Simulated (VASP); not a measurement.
# LiF (Fm-3m) in VASP: a series of runs

The runs below take LiF through elastic constants, with PBEsol.

Everything below comes from runs of VASP 6.6.1. Logs are shortened: lines on timing, memory, paths and dates and some standing lists are left out, and cuts for length are marked.

### 1 The cell of the first run

It takes space group Fm-3m (No. 225, cubic). The conventional cell has a = 3.973 Å, b = 3.973 Å, c = 3.973 Å, α = 90.00°, β = 90.00°, γ = 90.00°. Within 2.6 Å of Li (site symmetry m-3m) lie 6 F at 1.99 Å. F (site symmetry m-3m) has 6 Li at 1.99 Å within 2.6 Å.

### 2 Elastic constants, PBEsol

INCAR

```
PREC = Accurate ; ENCUT = 600
EDIFF = 1E-8 ; ISMEAR = 0
SIGMA = 0.01 ; LREAL = False
LASPH = True ; NELM = 60
ALGO = Normal ; ISIF = 3
LWAVE = False ; LCHARG = True
GGA = PS ; IBRION = 6
NFREE = 2 ; POTIM = 0.015
NSW = 1
```

KPOINTS

```
regular mesh
0
Gamma
  10 10 10
```

POSCAR

```
LiF
1.0
    0.0000000000      1.9865704720      1.9865704720
    1.9865704720      0.0000000000      1.9865704720
    1.9865704720      1.9865704720      0.0000000000
Li F
1 1
Direct
    0.0000000000      0.0000000000      0.0000000000
    0.5000000000      0.5000000000      0.5000000000
```

Potentials or basis: VASP PAW PBE potentials, release 64 (Li_sv, F).

On the command line:

```console
> cat potpaw_PBE.64/Li_sv/POTCAR potpaw_PBE.64/F/POTCAR > POTCAR
> mpirun -np 1 vasp_std > vasp.out
```

OUTCAR:

```text
PREC = Accurate
   ENCUT = 600
   EDIFF = 1E-8
   ISMEAR = 0
   LREAL = False
   LASPH = True
   NELM = 60
   ISIF = 3
   GGA = PS
   IBRION = 6
   NFREE = 2
   POTIM = 0.015
   NSW = 1

 ion  position               nearest neighbor table
   1  0.000  0.000  0.000-   2 1.99   2 1.99   2 1.99   2 1.99   2 1.99   2 1.99
   2  0.500  0.500  0.500-   1 1.99   1 1.99   1 1.99   1 1.99   1 1.99   1 1.99

  LATTYP: Found a face centered cubic cell.
 ALAT       =     3.9731409440

  Lattice vectors:

 A1 = (   0.0000000000,   1.9865704720,   1.9865704720)
 A2 = (   1.9865704720,   0.0000000000,   1.9865704720)
 A3 = (   1.9865704720,   1.9865704720,   0.0000000000)

Analysis of symmetry for initial positions (statically):
=====================================================================
 Subroutine PRICEL returns:
 Original cell was already a primitive cell.

 Routine SETGRP: Setting up the symmetry group for a
 face centered cubic supercell.

 Subroutine GETGRP returns: Found 48 space group operations
 (whereof 48 operations were pure point group operations)
 out of a pool of 48 trial point group operations.

The static configuration has the point symmetry O_h .

Analysis of symmetry for dynamics (positions and initial velocities):
=====================================================================
 Subroutine PRICEL returns:
 Original cell was already a primitive cell.

 Routine SETGRP: Setting up the symmetry group for a
 face centered cubic supercell.

 Subroutine GETGRP returns: Found 48 space group operations
 (whereof 48 operations were pure point group operations)
 out of a pool of 48 trial point group operations.

The dynamic configuration has the point symmetry O_h .

 Subroutine INISYM returns: Found 48 space group operations
 (whereof 48 operations are pure point group operations),
 and found     1 'primitive' translations

----------------------------------------------------------------------------------------

                                     Primitive cell

  volume of cell :      15.6799

  direct lattice vectors                    reciprocal lattice vectors
     0.000000000  1.986570472  1.986570472    -0.251690039  0.251690039  0.251690039
     1.986570472  0.000000000  1.986570472     0.251690039 -0.251690039  0.251690039
     1.986570472  1.986570472  0.000000000     0.251690039  0.251690039 -0.251690039

  length of vectors
     2.809434904  2.809434904  2.809434904     0.435939936  0.435939936  0.435939936

  position of ions in fractional coordinates (direct lattice)
     0.000000000  0.000000000  0.000000000
     0.500000000  0.500000000  0.500000000

  ion indices of the primitive-cell ions
   primitive index   ion index
                 1           1
                 2           2

----------------------------------------------------------------------------------------

 KPOINTS: regular mesh

Automatic generation of k-mesh.
 Grid dimensions read from file:
 generate k-points for:   10   10   10

 Generating k-lattice:

  Cartesian coordinates                     Fractional coordinates (reciprocal lattice)
    -0.025169004  0.025169004  0.025169004     0.100000000  0.000000000  0.000000000
[... 111 lines left out ...]
  energy without entropy =       -9.85207821  energy(sigma->0) =       -9.85207821

------------------------ aborting loop because EDIFF is reached ----------------------------------------

  FORCE on cell =-STRESS in cart. coord.  units (eV):
  Direction    XX          YY          ZZ          XY          YZ          ZX
  --------------------------------------------------------------------------------------
  -------------------------------------------------------------------------------------
  Total        0.1463505      0.1463505      0.1463505      0.0000000      0.0000000     -0.0000000
  in kB       14.9541860     14.9541860     14.9541860      0.0000000      0.0000000     -0.0000000
  external PRESSURE =      14.9541860 kB  Pullay stress =       0.0000000 kB
[... 89 lines left out ...]
  FREE ENERGIE OF THE ION-ELECTRON SYSTEM (eV)
  ---------------------------------------------------
  free  energy   TOTEN  =        -9.8481873831 eV

  energy  without entropy=       -9.8481873831  energy(sigma->0) =       -9.84818738

[... ionic steps 4 to 14 ...]

--------------------------------------- Ionic step       15  -------------------------------------------

 number of electron      10.0000000 magnetization

------------------------ aborting loop because EDIFF is reached ----------------------------------------
[... 67 lines left out ...]
--------------------------------------- Ionic step       17  -------------------------------------------

 number of electron       9.9999999 magnetization

 Free energy of the ion-electron system (eV)
  ---------------------------------------------------
  ext. energy  EPLUGINS =         0.00000000
  ---------------------------------------------------
  free energy    TOTEN  =        -9.85184437 eV

  energy without entropy =       -9.85184437  energy(sigma->0) =       -9.85184437

 E-fermi :  -0.8180     XC(G=0): -10.4099

 val. band max:       -0.8571741336   @ k =   0.0000   0.0000   0.0000
 cond. band min:       8.4304053780   @ k =   0.0000   0.0000   0.0000
 fundamental gap:      9.2875795116
 Fermi energy:        -0.8179516870

 k-point     1 :       0.0000    0.0000    0.0000
  band No.  band energies     occupation
      1     -40.9764      2.00000
      2     -20.8372      2.00000
      3      -0.8576      2.00000
      4      -0.8572      2.00000
      5      -0.8572      2.00000
      6       8.4304      0.00000
      7      23.4498      0.00000
      8      23.4499      0.00000
      9      23.5007      0.00000
[... 265 lines left out ...]
 k-point    24 :       0.4000    0.3000    0.0000
  band No.  band energies     occupation
      1     -40.8983      2.00000
      2     -20.2560      2.00000
      3      -3.3503      2.00000
      4      -1.7997      2.00000
      5      -1.6784      2.00000
      6      12.4402      0.00000
      7      15.9281      0.00000
      8      17.9802      0.00000
      9      19.5998      0.00000

 [... further k-points ...]

------------------------ aborting loop because EDIFF is reached ----------------------------------------

  FORCE on cell =-STRESS in cart. coord.  units (eV):
  Direction    XX          YY          ZZ          XY          YZ          ZX
  --------------------------------------------------------------------------------------
  -------------------------------------------------------------------------------------
  Total        0.1501238      0.1462116      0.1462116     -0.0000000      0.0000000      0.0000000
  in kB       15.3397471     14.9399955     14.9399955     -0.0000000      0.0000000      0.0000000
  external PRESSURE =      15.0732460 kB  Pullay stress =       0.0000000 kB
[... 17 lines left out ...]
  FREE ENERGIE OF THE ION-ELECTRON SYSTEM (eV)
  ---------------------------------------------------
  free  energy   TOTEN  =        -9.8518443748 eV

  energy  without entropy=       -9.8518443748  energy(sigma->0) =       -9.85184437

 INTERNAL STRAIN TENSORS FROM STRAINED CELLS
 ============================================

 INTERNAL STRAIN TENSOR FOR ION    1 for displacements in x,y,z  (eV/Angst):
          X           Y           Z          XY          YZ          ZX
  --------------------------------------------------------------------------------
  x    -0.00000     0.00000     0.00000    -0.00000     0.00000     0.00000
  y     0.00000    -0.00000    -0.00000     0.00000    -0.00000     0.00000
  z     0.00000    -0.00000    -0.00000     0.00000    -0.00000    -0.00000

 INTERNAL STRAIN TENSORS FROM DISPLACED ATOMS
 ============================================

 INTERNAL STRAIN TENSOR FOR ION    1 for displacements in x,y,z  (eV/Angst):
          X           Y           Z          XY          YZ          ZX
  --------------------------------------------------------------------------------
  x     0.00000     0.00000     0.00000     0.00000     0.00000     0.00000
  y     0.00000     0.00000     0.00000     0.00000     0.00000     0.00000
  z     0.00000     0.00000     0.00000     0.00000     0.00000     0.00000

 INTERNAL STRAIN TENSOR FOR ION    2 for displacements in x,y,z  (eV/Angst):
          X           Y           Z          XY          YZ          ZX
  --------------------------------------------------------------------------------
  x     0.00000     0.00000     0.00000     0.00000     0.00000     0.00000
  y     0.00000     0.00000     0.00000     0.00000     0.00000     0.00000
  z     0.00000     0.00000     0.00000     0.00000     0.00000     0.00000

 Eigenvectors and eigenvalues of the dynamical matrix
 ----------------------------------------------------

   1 f  =    9.970214 THz    62.644702 2PiTHz  332.570543 cm-1    41.233474 meV
             X         Y         Z           dx          dy          dz
      0.000000  0.000000  0.000000    -0.854265    0.000000    0.000000
      1.986570  1.986570  1.986570     0.519837    0.000000    0.000000
[... 21 lines left out ...]
   6 f/i=    0.007844 THz     0.049282 2PiTHz    0.261631 cm-1     0.032438 meV
             X         Y         Z           dx          dy          dz
      0.000000  0.000000  0.000000     0.000000    0.000000   -0.519837
      1.986570  1.986570  1.986570     0.000000    0.000000   -0.854265

--------------------------------------------------------------------------------------------------------

 ELASTIC MODULI CONTR FROM IONIC RELAXATION (kBar)
 Direction    XX          YY          ZZ          XY          YZ          ZX
 --------------------------------------------------------------------------------
 XX           0.0000      0.0000      0.0000      0.0000      0.0000      0.0000
 YY           0.0000      0.0000      0.0000      0.0000      0.0000      0.0000
 ZZ           0.0000      0.0000      0.0000      0.0000      0.0000      0.0000
 XY           0.0000      0.0000      0.0000      0.0000      0.0000      0.0000
 YZ           0.0000      0.0000      0.0000      0.0000      0.0000      0.0000
 ZX           0.0000      0.0000      0.0000      0.0000      0.0000      0.0000
 --------------------------------------------------------------------------------

 TOTAL ELASTIC MODULI (kBar)
 Direction    XX          YY          ZZ          XY          YZ          ZX
 --------------------------------------------------------------------------------
 XX        1431.9092    450.0609    450.0609      0.0000      0.0000      0.0000
 YY         450.0609   1431.9092    450.0609     -0.0000      0.0000     -0.0000
 ZZ         450.0609    450.0609   1431.9092      0.0000     -0.0000     -0.0000
 XY           0.0000     -0.0000      0.0000    630.9278      0.0000     -0.0000
 YZ           0.0000      0.0000     -0.0000      0.0000    630.9278     -0.0000
 ZX           0.0000     -0.0000     -0.0000     -0.0000     -0.0000    630.9278
 --------------------------------------------------------------------------------
```

It took 2.9 min on 1 thread of Intel Xeon Platinum 8488C (Sapphire Rapids), shared host; peak memory 0.21 GiB.

Results:

| Item | Value |
| --- | --- |
| Elastic constants C11, C12, C44 | 145, 47, 63 GPa |
| Voigt bulk modulus | 79 GPa |
| Highest phonon frequency at Γ, LO-TO splitting left out | 333 cm⁻¹ |

Phonon frequencies in cm⁻¹ (negative: imaginary):
```csv
q point,frequencies
"(0.000, 0.000, 0.000)",0 0 0 333 333 333
```

Elastic tensor in Voigt notation (GPa, in the Cartesian axes of the cell as first typed):
```
145  47  47   0   0   0
 47 145  47   0   0   0
 47  47 145   0   0   0
  0   0   0  63   0   0
  0   0   0   0  63   0
  0   0   0   0   0  63
```

Clamped-ion elastic tensor (GPa):
```
145  47  47   0   0   0
 47 145  47   0   0   0
 47  47 145   0   0   0
  0   0   0  63   0   0
  0   0   0   0  63   0
  0   0   0   0   0  63
```

Pressure term: the cell is under a pressure of 1.5 GPa, the mean of the first three numbers on OUTCAR's first "in kB" line. With IBRION = 6, VASP's tables follow a convention in which the nine constants of the upper-left block (C11, C12, …, C33) lack the cell's pressure, while stability, moduli and sound speeds follow from the slopes of stress against strain, which include it. So 1.5 GPa was added to those nine, and the others, such as C44, are unchanged. That makes C11 145 GPa in place of 143, and the Voigt bulk modulus 79 GPa in place of 78. The table in the OUTCAR excerpt is as VASP printed it.

Caveat: the cell is under stress, which shifts elastic constants; the cutoff is under 1.25 times the usual one of these potentials, so pressure, stress and relaxed cells hold a basis-set (Pulay) error; the PAW data sets were made with another functional, which shifts forces and pressure a little.

(Part 1 of 3 ends here.)
